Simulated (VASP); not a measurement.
# BN (P6_3mc) in VASP: notebook, part 2 of 2

VASP 6.6.1.

### Step 4. Relaxation of the atoms, PBEsol (strained cell)

INCAR

```
PREC     = Accurate       # precision mode
ENCUT    = 520            # plane-wave cutoff, eV
EDIFF    = 1E-7           # SCF threshold, eV
ISMEAR   = 0              # smearing method
SIGMA    = 0.02           # smearing width, eV
LREAL    = F              # projectors in reciprocal space
LASPH    = T              # aspherical terms in the spheres
NELM     = 120            # most SCF steps
ALGO     = Normal         # electronic algorithm
ISIF     = 2              # what is computed and relaxed
LWAVE    = F              # write WAVECAR
LCHARG   = F              # write CHGCAR
GGA      = PS             # functional
IBRION   = 2              # ionic algorithm
NSW      = 60             # ionic steps
EDIFFG   = -0.002         # ionic threshold
GGA_COMPAT= F            
NELMIN   = 4
```

KPOINTS

```
regular mesh
0
Gamma
  9 9 6
```

POSCAR

```
BN
1.0
    2.5310334579      0.0000000000      0.0000000000
   -1.2655167290      2.1919392724      0.0000000000
    0.0000000000      0.0000000000      4.2656941373
B N
2 2
Direct
    0.3333333333      0.6666666667     -0.0002373567
    0.6666666667      0.3333333333      0.4997626433
    0.3333333333      0.6666666667      0.3742373567
    0.6666666667      0.3333333333      0.8742373567
```

Potentials or basis: VASP PAW PBE potentials, release 64 (B, N).

Started as:

```sh
$ cat potpaw_PBE.64/B/POTCAR potpaw_PBE.64/N/POTCAR > POTCAR
$ mpirun -np 1 vasp_std > vasp.out
```

OUTCAR:

```text
PREC = Accurate
   ENCUT = 520
   EDIFF = 1E-7
   ISMEAR = 0
   LREAL = F
   LASPH = T
   NELM = 120
   ISIF = 2
   GGA = PS
   IBRION = 2
   NSW = 60
   EDIFFG = -0.002
   NELMIN = 4

 ion  position               nearest neighbor table
   1  0.333  0.667  1.000-   4 1.56   4 1.56   4 1.56   3 1.60
   2  0.667  0.333  0.500-   3 1.56   3 1.56   3 1.56   4 1.60
   3  0.333  0.667  0.374-   2 1.56   2 1.56   2 1.56   1 1.60
   4  0.667  0.333  0.874-   1 1.56   1 1.56   1 1.56   2 1.60

  LATTYP: Found a hexagonal cell.
 ALAT       =     2.5310334579
 C/A-ratio  =     1.6853566767

  Lattice vectors:

 A1 = (   2.5310334579,   0.0000000000,   0.0000000000)
 A2 = (  -1.2655167290,   2.1919392724,   0.0000000000)
 A3 = (   0.0000000000,   0.0000000000,   4.2656941373)

Analysis of symmetry for initial positions (statically):
=====================================================================
 Subroutine PRICEL returns:
 Original cell was already a primitive cell.

 Routine SETGRP: Setting up the symmetry group for a
 hexagonal supercell.

 Subroutine GETGRP returns: Found 12 space group operations
 (whereof  6 operations were pure point group operations)
 out of a pool of 24 trial point group operations.

The static configuration has the point symmetry C_3v.
 The point group associated with its full space group is C_6v.

Analysis of symmetry for dynamics (positions and initial velocities):
=====================================================================
 Subroutine PRICEL returns:
 Original cell was already a primitive cell.

 Routine SETGRP: Setting up the symmetry group for a
 hexagonal supercell.

 Subroutine GETGRP returns: Found 12 space group operations
 (whereof  6 operations were pure point group operations)
 out of a pool of 24 trial point group operations.

The dynamic configuration has the point symmetry C_3v.
 The point group associated with its full space group is C_6v.

 Subroutine INISYM returns: Found 12 space group operations
[... 135 lines left out ...]
  energy-cutoff  :      520.00
  volume of cell :       23.67
 maximum number of plane-waves:       652
 NGX is ok and might be reduce to    20

--------------------------------------- Ionic step        1  -------------------------------------------

 number of electron      16.0000000 magnetization

 Free energy of the ion-electron system (eV)
  ---------------------------------------------------
  ext. energy  EPLUGINS =         0.00000000
  ---------------------------------------------------
  free energy    TOTEN  =       -36.60855015 eV

  energy without entropy =      -36.60855015  energy(sigma->0) =      -36.60855015

------------------------ aborting loop because EDIFF is reached ----------------------------------------

  FORCE on cell =-STRESS in cart. coord.  units (eV):
  Direction    XX          YY          ZZ          XY          YZ          ZX
  --------------------------------------------------------------------------------------
  -------------------------------------------------------------------------------------
  Total        0.6034227      0.6034227     -2.0602754     -0.0000000     -0.0000000      0.0000000
  in kB       40.8522652     40.8522652   -139.4825058     -0.0000000     -0.0000000      0.0000000
  external PRESSURE =     -19.2593251 kB  Pullay stress =       0.0000000 kB
[... 63 lines left out ...]
--------------------------------------- Ionic step        3  -------------------------------------------

 number of electron      16.0000000 magnetization

 Free energy of the ion-electron system (eV)
  ---------------------------------------------------
  ext. energy  EPLUGINS =         0.00000000
  ---------------------------------------------------
  free energy    TOTEN  =       -36.60855629 eV

  energy without entropy =      -36.60855629  energy(sigma->0) =      -36.60855629

 E-fermi :   7.6785     XC(G=0): -13.0003

 val. band max:        7.5236201046   @ k =   0.0000   0.0000   0.0000
 cond. band min:      12.4059577854   @ k =   0.3333   0.3333   0.0000
 fundamental gap:      4.8823376808
 Fermi energy:         7.6785259470

 k-point     1 :       0.0000    0.0000    0.0000
  band No.  band energies     occupation
      1     -12.9124      2.00000
      2      -8.8819      2.00000
      3      -3.5375      2.00000
      4       5.5254      2.00000
      5       5.5254      2.00000
      6       7.1608      2.00000
      7       7.5236      2.00000
      8       7.5236      2.00000
      9      15.4372      0.00000
     10      15.9908      0.00000
     11      15.9908      0.00000
     12      17.3459      0.00000
[... 331 lines left out ...]
 k-point    24 :       0.3333    0.3333    0.1667
  band No.  band energies     occupation
      1      -7.4597      2.00000
      2      -7.4597      2.00000
      3      -1.6325      2.00000
      4      -0.3435      2.00000
      5      -0.3435      2.00000
      6       1.4729      2.00000
      7       2.8289      2.00000
      8       2.8289      2.00000
      9      13.1211      0.00000
     10      19.0201      0.00000
     11      19.0201      0.00000
     12      20.8746      0.00000

 [... further k-points ...]
[... 5 lines left out ...]
  --------------------------------------------------------------------------------------
  -------------------------------------------------------------------------------------
  Total        0.6013068      0.6013068     -2.0626542     -0.0000000     -0.0000000      0.0000000
  in kB       40.7090119     40.7090119   -139.6435545     -0.0000000     -0.0000000      0.0000000
  external PRESSURE =     -19.4085102 kB  Pullay stress =       0.0000000 kB
[... 19 lines left out ...]
  FREE ENERGIE OF THE ION-ELECTRON SYSTEM (eV)
  ---------------------------------------------------
  free  energy   TOTEN  =       -36.6085562907 eV

  energy  without entropy=      -36.6085562907  energy(sigma->0) =      -36.60855629

 reached required accuracy - stopping structural energy minimisation
```

CONTCAR:

```text
BN
   1.00000000000000
     2.5310334579000000    0.0000000000000000    0.0000000000000000
    -1.2655167290000000    2.1919392724000000    0.0000000000000000
     0.0000000000000000    0.0000000000000000    4.2656941372999997
  B               N
     2     2
Direct
     0.3333333332999970    0.6666666667000030    0.9998238515036922
     0.6666666667000030    0.3333333332999970    0.4998238515036922
     0.3333333332999970    0.6666666667000030    0.3741761484963101
     0.6666666667000030    0.3333333332999970    0.8741761484963101

  0.00000000E+00  0.00000000E+00  0.00000000E+00
  0.00000000E+00  0.00000000E+00  0.00000000E+00
  0.00000000E+00  0.00000000E+00  0.00000000E+00
  0.00000000E+00  0.00000000E+00  0.00000000E+00
```

It took 36 s on 1 thread of Intel Xeon 8259CL, shared host; peak memory 0.14 GiB.

Results:

| Quantity | Value |
| --- | --- |
| Free energy | -36.6086 eV |
| Energy gained by relaxing | 0.0 meV/atom |
| Ionic steps | 3 |
| Pressure after relaxing | -1.9 GPa |
| Band gap on the k mesh | 4.88 eV (least direct gap 7.91 eV) |

Stress tensor (GPa, compression positive):
```
  4.07   0.00   0.00
  0.00   4.07   0.00
  0.00   0.00 -13.96
```

Final structure:
```cif
data_structure
_symmetry_space_group_name_H-M 'P 1'
_symmetry_Int_Tables_number 1
_cell_length_a 2.5310
_cell_length_b 2.5310
_cell_length_c 4.2657
_cell_angle_alpha 90.000
_cell_angle_beta 90.000
_cell_angle_gamma 120.000
_cell_volume 23.67
loop_
_atom_site_label
_atom_site_type_symbol
_atom_site_fract_x
_atom_site_fract_y
_atom_site_fract_z
_atom_site_occupancy
B1 B 0.33333 0.66667 0.99982 1
B2 B 0.66667 0.33333 0.49982 1
N1 N 0.33333 0.66667 0.37418 1
N2 N 0.66667 0.33333 0.87418 1
```

Caveat: the cell differs from its parent crystal (strained cell); the PAW data sets were made with another functional, which shifts forces and pressure a little. A k mesh can miss the band edges.

### Step 5. Relaxation of the atoms, PBEsol (strained cell)

INCAR

```
SYSTEM = BN
PREC = Accurate
ENCUT = 520
EDIFF = 1E-7
ISMEAR = 0
SIGMA = 0.02
LREAL = .False.
LASPH = .True.
NELM = 120
ALGO = Normal
ISIF = 2
LWAVE = .False.
LCHARG = .False.
GGA = PS
IBRION = 2
NSW = 60
EDIFFG = -0.002
GGA_COMPAT = .False.
NELMIN = 4
```

KPOINTS

```
regular mesh
0
Gamma
  9 9 6
  0 0 0
```

POSCAR

```
BN
1.0
    2.5392380114      0.0000000000      0.0000000000
   -1.2696190057      2.1990446241      0.0000000000
    0.0000000000      0.0000000000      4.2656941373
B N
2 2
Direct
    0.3333333333      0.6666666667     -0.0004270126
    0.6666666667      0.3333333333      0.4995729874
    0.3333333333      0.6666666667      0.3744270126
    0.6666666667      0.3333333333      0.8744270126
```

Started as:

```sh
$ cat potpaw_PBE.64/B/POTCAR potpaw_PBE.64/N/POTCAR > POTCAR
$ mpirun -np 1 vasp_std > vasp.out
```

Wall time 39 s (1 thread of Intel Xeon 8259CL, shared host); peak memory 0.14 GiB.

It converged, with:

- Free energy: -36.6111 eV
- Energy gained by relaxing: 0.0 meV/atom
- Ionic steps: 3
- Pressure after relaxing: -4.4 GPa
- Band gap on the k mesh: 4.91 eV (least direct gap 7.98 eV)

Stress tensor (GPa, compression positive):
```
  0.51   0.00   0.00
  0.00   0.51   0.00
  0.00   0.00 -14.23
```

Final structure:
```yaml
crystal:
  lattice:
    - [2.53924, 0.00000, 0.00000]
    - [-1.26962, 2.19904, 0.00000]
    - [0.00000, 0.00000, 4.26569]
  atoms:
    - { symbol: B, position: [0.33333, 0.66667, 0.99977] }
    - { symbol: B, position: [0.66667, 0.33333, 0.49977] }
    - { symbol: N, position: [0.33333, 0.66667, 0.37423] }
    - { symbol: N, position: [0.66667, 0.33333, 0.87423] }
```

Levels at points of the mesh, in eV from the valence-band top:
```csv
k point,band 4,band 5,band 6,band 7,band 8,band 9,band 10,band 11,band 12
"(0.00, 0.00, 0.00)",-2.01,-2.01,-0.34,0.00,0.00,7.98,8.41,8.41,9.68
"(0.00, 0.00, 0.50)",-5.87,-1.11,-1.11,-1.11,-1.11,9.55,9.55,9.91,9.91
```

Caveat: the cell differs from its parent crystal (strained cell); the PAW data sets were made with another functional, which shifts forces and pressure a little.

### Step 6. The runs side by side

| task | cell | cutoff (eV) | smearing | gap on the mesh (eV) | pressure (GPa) |
| --- | --- | --- | --- | --- | --- |
| single point | a = 2.539, b = 2.539, c = 4.266 Å, angles 90.0, 90.0, 120.0°, 4 atoms, atomic positions A | 600 | gaussian 0.01 eV | 4.92 | -4.5 |
| single point | a = 2.586, b = 2.586, c = 4.266 Å, angles 90.0, 90.0, 120.0°, 4 atoms, atomic positions B | 600 | gaussian 0.02 eV | 5.06 | -17.3 |
| relaxation of the atoms | atoms relaxed from a = 2.531, b = 2.531, c = 4.266 Å, angles 90.0, 90.0, 120.0°, 4 atoms, atomic positions A | 520 | gaussian 0.02 eV | 4.88 | -1.9 |
| relaxation of the atoms | atoms relaxed from a = 2.539, b = 2.539, c = 4.266 Å, angles 90.0, 90.0, 120.0°, 4 atoms, atomic positions B | 520 | gaussian 0.02 eV | 4.91 | -4.4 |

Alike in all rows: level PBEsol; potentials or basis VASP PAW PBE potentials, release 64 (B, N); no spin polarisation; k mesh 9 × 9 × 6.

Caveats: the PAW data sets were made with another functional, which shifts forces and pressure a little; the stress differs along the axes, from -14 to 1 GPa (at least some runs); the cell stands under tension (at least some runs).

Total energies depend on the potentials used, so only differences within one code and one set of settings carry meaning.
